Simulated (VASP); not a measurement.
# Zr2N in VASP: single point with revPBE+D3(BJ)

Aim: the single point of Zr2N with revPBE+D3(BJ).

All numbers are computed with VASP 6.6.1; they aren't measurements. Logs are shortened: lines on timing, memory, paths and dates and some standing lists are left out, and cuts for length are marked.

## (1) The cell of the first run

The cell holds a slab with vacuum, 6 atoms: a = 3.217 Å, b = 3.217 Å, c = 22.491 Å, α = 90.00°, β = 90.00°, γ = 120.00°.

## (2) Single point, revPBE+D3(BJ)

File INCAR:

```
SYSTEM = Zr2N
PREC = Accurate
ENCUT = 520
EDIFF = 1E-6
ISMEAR = 0
SIGMA = 0.1
LREAL = .False.
LASPH = .True.
NELM = 120
ALGO = Normal
ISIF = 2
LWAVE = .False.
LCHARG = .False.
LDIPOL = .True.
IDIPOL = 3
DIPOL = 0.5 0.5 0.400
GGA = RE
IVDW = 12
NBANDS = 38
GGA_COMPAT = .False.
NELMDL = -8
```

File KPOINTS:

```
Automatic mesh
0
Gamma
  12 12 1
  0 0 0
```

File POSCAR:

```
Zr2N
1.0
    3.2174033418      0.0000000000      0.0000000000
   -1.6087016709      2.7863530283      0.0000000000
    0.0000000000      0.0000000000     22.4910054321
Zr N
4 2
Direct
    0.3333333333      0.6666666667      0.3110355710
    0.6666666667      0.3333333333      0.2000799837
    0.3333333333      1.1666666667      0.5998400326
    0.6666666667      0.8333333333      0.4888844454
    0.0000000000      0.0000000000      0.2555577773
    0.0000000000      0.5000000000      0.5443622390
```

Potentials or basis: VASP PAW PBE potentials, release 64 (Zr_sv, N).

Command:

```
$ cat potpaw_PBE.64/Zr_sv/POTCAR potpaw_PBE.64/N/POTCAR > POTCAR
$ mpirun -np 1 vasp_std > vasp.out
```

OUTCAR:

```text
SYSTEM = Zr2N
   PREC = Accurate
   ENCUT = 520
   EDIFF = 1E-6
   ISMEAR = 0
   LREAL = .False.
   LASPH = .True.
   NELM = 120
   ISIF = 2
   GGA = RE
   IVDW = 12
   NELMDL = -8
 IVDW          = 12

 ion  position               nearest neighbor table
   1  0.333  0.667  0.311-   5 2.24   5 2.24   5 2.24   2 3.11   2 3.11   2 3.11
   2  0.667  0.333  0.200-   5 2.24   5 2.24   5 2.24   1 3.11   1 3.11   1 3.11
   3  0.333  0.167  0.600-   6 2.24   6 2.24   6 2.24   4 3.11   4 3.11   4 3.11
   4  0.667  0.833  0.489-   6 2.24   6 2.24   6 2.24   3 3.11   3 3.11   3 3.11
   5  0.000  0.000  0.256-   2 2.24   2 2.24   2 2.24   1 2.24   1 2.24   1 2.24
   6  0.000  0.500  0.544-   3 2.24   4 2.24   3 2.24   4 2.24   3 2.24   4 2.24

  LATTYP: Found a hexagonal cell.
 ALAT       =     3.2174033418
 C/A-ratio  =     6.9904214805

  Lattice vectors:

 A1 = (   3.2174033418,   0.0000000000,   0.0000000000)
 A2 = (  -1.6087016709,   2.7863530283,   0.0000000000)
 A3 = (   0.0000000000,   0.0000000000,  22.4910054321)

Analysis of symmetry for initial positions (statically):
=====================================================================
 Subroutine PRICEL returns:
 Original cell was already a primitive cell.

 Routine SETGRP: Setting up the symmetry group for a
 hexagonal supercell.

 Subroutine GETGRP returns: Found  4 space group operations
 (whereof  2 operations were pure point group operations)
 out of a pool of 24 trial point group operations.

The static configuration has the point symmetry C_1h.
 The point group associated with its full space group is C_2h.

Analysis of symmetry for dynamics (positions and initial velocities):
=====================================================================
 Subroutine PRICEL returns:
 Original cell was already a primitive cell.

 Routine SETGRP: Setting up the symmetry group for a
 hexagonal supercell.

 Subroutine GETGRP returns: Found  4 space group operations
 (whereof  2 operations were pure point group operations)
 out of a pool of 24 trial point group operations.

The dynamic configuration has the point symmetry C_1h.
 The point group associated with its full space group is C_2h.

 Subroutine INISYM returns: Found  4 space group operations
 (whereof  2 operations are pure point group operations),
 and found     1 'primitive' translations

----------------------------------------------------------------------------------------

                                     Primitive cell

  volume of cell :     201.6279

  direct lattice vectors                    reciprocal lattice vectors
     3.217403342  0.000000000  0.000000000     0.310809648  0.179446034  0.000000000
    -1.608701671  2.786353028  0.000000000     0.000000000  0.358892068  0.000000000
     0.000000000  0.000000000 22.491005432     0.000000000  0.000000000  0.044462219

  length of vectors
     3.217403342  3.217403342 22.491005432     0.358892068  0.358892068  0.044462219

  position of ions in fractional coordinates (direct lattice)
     0.333333333  0.666666667  0.311035571
     0.666666667  0.333333333  0.200079984
     0.333333333  0.166666667  0.599840033
     0.666666667  0.833333333  0.488884445
     0.000000000  0.000000000  0.255557777
     0.000000000  0.500000000  0.544362239

  ion indices of the primitive-cell ions
   primitive index   ion index
                 1           1
                 2           2
                 3           3
                 4           4
                 5           5
                 6           6

----------------------------------------------------------------------------------------

 KPOINTS: Automatic mesh

Automatic generation of k-mesh.
 Grid dimensions read from file:
 generate k-points for:   12   12    1

 Generating k-lattice:

  Cartesian coordinates                     Fractional coordinates (reciprocal lattice)
     0.025900804  0.014953836  0.000000000     0.083333333  0.000000000  0.000000000
     0.000000000  0.029907672  0.000000000     0.000000000  0.083333333  0.000000000
     0.000000000  0.000000000  0.044462219     0.000000000  0.000000000  1.000000000

  Length of vectors
     0.029907672  0.029907672  0.044462219

  Shift w.r.t. Gamma in fractional coordinates (k-lattice)
     0.000000000  0.000000000  0.000000000

 Subroutine IBZKPT returns following result:
 ===========================================

 Found     43 irreducible k-points:

 Following reciprocal coordinates:
            Coordinates               Weight
  0.000000  0.000000  0.000000      1.000000
  0.083333 -0.000000  0.000000      2.000000
  0.000000  0.083333  0.000000      4.000000
  0.166667 -0.000000  0.000000      2.000000
  0.000000  0.166667  0.000000      4.000000
  0.250000 -0.000000  0.000000      2.000000
[... 16 lines left out ...]
 -0.083333  0.416667  0.000000      4.000000
 -0.416667  0.333333  0.000000      4.000000
 [... further k-points ...]
   k-points           NKPTS =     43   k-points in BZ     NKDIM =     43   number of bands    NBANDS=     38
   number of dos      NEDOS =    301   number of ions     NIONS =      6
   total plane-waves  NPLWV =  96768
   dimension x,y,z NGX =    24 NGY =   24 NGZ =  168
   dimension x,y,z NGXF=    48 NGYF=   48 NGZF=  336
   ions per type =               4   2
   NGX,Y,Z   is equivalent  to a cutoff of  12.40, 12.40, 12.42 a.u.
   NGXF,Y,Z  is equivalent  to a cutoff of  24.80, 24.80, 24.84 a.u.
 SYSTEM =  Zr2N
   PREC   = accura    normal or accurate (medium, high low for compatibility)
   ISTART =      0    job   : 0-new  1-cont  2-samecut
   ICHARG =      2    charge: 1-file 2-atom 10-const
   ISPIN  =      1    spin polarized calculation?
   LNONCOLLINEAR =      F non collinear calculations
   LSORBIT =      F    spin-orbit coupling
   LASPH  =      T    aspherical Exc in radial PAW
   ENCUT  =  520.0 eV  38.22 Ry    6.18 a.u.   5.98  5.98 41.82*2*pi/ulx,y,z
   NELM   =    120;   NELMIN=  2; NELMDL= -8     # of ELM steps
   EDIFF  = 0.1E-05   stopping-criterion for ELM
   LREAL  =      F    real-space projection
   EDIFFG = 0.1E-04   stopping-criterion for IOM
   NSW    =      0    number of steps for IOM
   IBRION =     -1    ionic relax: 0-MD 1-quasi-New 2-CG
   NFREE  =      0    steps in history (QN), initial steepest desc. (CG)
   ISIF   =      2    stress and relaxation
   ISYM   =      2    0-nonsym 1-usesym 2-fastsym
   POTIM  = 0.5000    time-step for ionic-motion
   TEBEG  =    0.0;   TEEND  =   0.0 temperature during run
   PSTRESS=    0.0 pullay stress
   NELECT =      58.0000    total number of electrons
   NUPDOWN=      -1.0000    fix difference up-down
   EMIN   =  10.00;   EMAX   =-10.00  energy-range for DOS
   EFERMI =   0.00;   METHOD = LEGACY
   ISMEAR =     0;   SIGMA  =   0.10  broadening in eV -4-tet -1-fermi 0-gaus
   EFERMI_NEDOS =   21; number of points for ismear=-14 and -15
   IALGO  =     38    algorithm
   IMIX   =      4    mixing-type and parameters
     AMIX     =   0.40;   BMIX     =  1.00
     AMIX_MAG =   1.60;   BMIX_MAG =  1.00
  volume/ion in A,a.u.               =      33.60       226.78
  Fermi-wavevector in a.u.,A,eV,Ry     =   1.080689  2.042206 15.890085  1.167888
  Thomas-Fermi vector in A             =   2.216686
   LORBIT       =      0    0 simple, 1 ext, 2 COOP (PROOUT), +10 PAW based schemes
   GGA     = RE    functional components
   LHFCALC =     F    Hartree Fock is set to
   AEXX    =    0.0000 exact exchange contribution
   IVDW    =    12    specifies the selected vdW correction
   LEPSILON=     F    determine dielectric tensor
   LRPA    =     F    only Hartree local field effects (RPA)
 non-spin polarized calculation
 Gauss-broadening in eV      SIGMA  =   0.10
  energy-cutoff  :      520.00
  volume of cell :      201.63
 maximum number of plane-waves:      5476
   NGX = 11   NGY = 11   NGZ = 83

 dipolmoment           0.000000      0.000000      0.000058 electrons x Angstroem

 number of electron      58.0000005 magnetization

 dipolmoment           0.000000      0.000000     -0.000008 electrons x Angstroem

 Free energy of the ion-electron system (eV)
  ---------------------------------------------------
  ext. energy  EPLUGINS =         0.00000000
  ---------------------------------------------------
  free energy    TOTEN  =       -52.50958650 eV

  energy without entropy =      -52.46816387  energy(sigma->0) =      -52.48887518

 E-fermi :   2.7960     XC(G=0):  -6.6504

 val. band max:        2.7915930038   @ k =   0.0833  -0.0000   0.0000
 cond. band min:       2.8029178531   @ k =   0.0000   0.0833   0.0000
 fundamental gap:      0.0113248492
 Fermi energy:         2.7960360347

 k-point     1 :       0.0000    0.0000    0.0000
  band No.  band energies     occupation
      1     -46.4865      2.00000
      2     -46.4859      2.00000
      3     -46.3519      2.00000
      4     -46.3517      2.00000
      5     -25.1085      2.00000
      6     -25.0985      2.00000
[... 30 lines left out ...]
     37       5.0243      0.00000
     38       5.0539      0.00000

 k-point     2 :       0.0833   -0.0000    0.0000
  band No.  band energies     occupation
      1     -46.4786      2.00000
      2     -46.4780      2.00000
      3     -46.3470      2.00000
      4     -46.3468      2.00000
      5     -25.0932      2.00000
      6     -25.0837      2.00000
[... 30 lines left out ...]
     37       4.9238      0.00000
     38       4.9547      0.00000

 k-point     3 :       0.0000    0.0833    0.0000
  band No.  band energies     occupation
      1     -46.4786      2.00000
      2     -46.4780      2.00000
      3     -46.3470      2.00000
      4     -46.3468      2.00000
      5     -25.0933      2.00000
      6     -25.0837      2.00000
[... 30 lines left out ...]
     37       4.8977      0.00000
     38       5.0032      0.00000

 k-point     4 :       0.1667   -0.0000    0.0000
  band No.  band energies     occupation
      1     -46.4568      2.00000
      2     -46.4561      2.00000
      3     -46.3338      2.00000
      4     -46.3336      2.00000
      5     -25.0540      2.00000
      6     -25.0459      2.00000
[... 30 lines left out ...]
     37       4.8864      0.00000
     38       5.0334      0.00000
[... 703 lines left out ...]
      4     -46.2911      2.00000
      5     -25.0375      2.00000
      6     -25.0342      2.00000
[... 30 lines left out ...]
     37       5.7113      0.00000
     38       6.1162      0.00000

 k-point    23 :      -0.0833    0.4167    0.0000
  band No.  band energies     occupation
      1     -46.3785      2.00000
      2     -46.3778      2.00000
      3     -46.2912      2.00000
      4     -46.2911      2.00000
      5     -25.0412      2.00000
      6     -25.0394      2.00000
[... 30 lines left out ...]
     37       5.6701      0.00000
     38       6.1350      0.00000

 k-point    24 :      -0.4167    0.3333    0.0000
  band No.  band energies     occupation
      1     -46.3785      2.00000
      2     -46.3778      2.00000
      3     -46.2912      2.00000
      4     -46.2911      2.00000
      5     -25.0400      2.00000
      6     -25.0378      2.00000
[... 30 lines left out ...]
     37       5.6970      0.00000
     38       6.1919      0.00000

 [... further k-points ...]

------------------------ aborting loop because EDIFF is reached ----------------------------------------

 vacuum level on the upper side and lower side of the slab       (xc-potential included)        -0.358        -0.355

 Edisp (eV)   -3.54381

 E8    (eV) :    -2.5964

  FORCE on cell =-STRESS in cart. coord.  units (eV):
  Direction    XX          YY          ZZ          XY          YZ          ZX
  --------------------------------------------------------------------------------------
  -------------------------------------------------------------------------------------
  Total      -0.31050    -0.47914    -4.08301     0.14605     0.09637     0.16692
  in kB      -2.46729    -3.80733   -32.44442     1.16051     0.76578     1.32637
  external pressure =      -12.91 kB  Pullay stress =        0.00 kB

 VOLUME and BASIS-vectors are now :
 -----------------------------------------------------------------------------
  energy-cutoff  :      520.00
  volume of cell :      201.63
      direct lattice vectors                 reciprocal lattice vectors
     3.217403342  0.000000000  0.000000000     0.310809648  0.179446034  0.000000000
    -1.608701671  2.786353028  0.000000000     0.000000000  0.358892068  0.000000000
     0.000000000  0.000000000 22.491005432     0.000000000  0.000000000  0.044462219

 POSITION                                       TOTAL-FORCE (eV/Angst)
 -----------------------------------------------------------------------------------
     -0.00000      1.85757      6.99550        -0.021346     -0.012324      1.350543
      1.60870      0.92878      4.50000         0.004766      0.002752     -0.136827
      0.80435      0.46439     13.49101        -0.004766     -0.002752      0.136827
      0.80435      2.32196     10.99550         0.021346      0.012324     -1.350543
      0.00000      0.00000      5.74775        -0.019131     -0.011045     -0.030740
     -0.80435      1.39318     12.24325         0.019131      0.011045      0.030740
 -----------------------------------------------------------------------------------
    total drift:                               -0.000000      0.000000     -0.000396

  FREE ENERGIE OF THE ION-ELECTRON SYSTEM (eV)
  ---------------------------------------------------
  free  energy   TOTEN  =       -56.0533918622 eV

  energy  without entropy=      -56.0119692366  energy(sigma->0) =      -56.03268055

 vacuum level on the upper side and lower side of the slab         6.848         6.851
```

Run time: 7.6 min. Hardware: 1 thread of Oxide Virtual Turin-like, shared host; peak memory 0.41 GiB.

What came out:

```yaml
Free_energy: -56.0534 eV
Largest_force: 1.351 eV/Å
Band_gap_on_the_k_mesh: zero (bands 29 and 30 overlap by 0.65 eV)
Dispersion_energy_per_atom: -0.591 eV
```

Forces on the atoms (eV/Å):
```
Zr  -0.021 -0.012  1.351
Zr   0.005  0.003 -0.137
Zr  -0.005 -0.003  0.137
Zr   0.021  0.012 -1.351
N   -0.019 -0.011 -0.031
N    0.019  0.011  0.031
```

Caveat: the PAW data sets were made with another functional, which shifts forces and pressure a little.
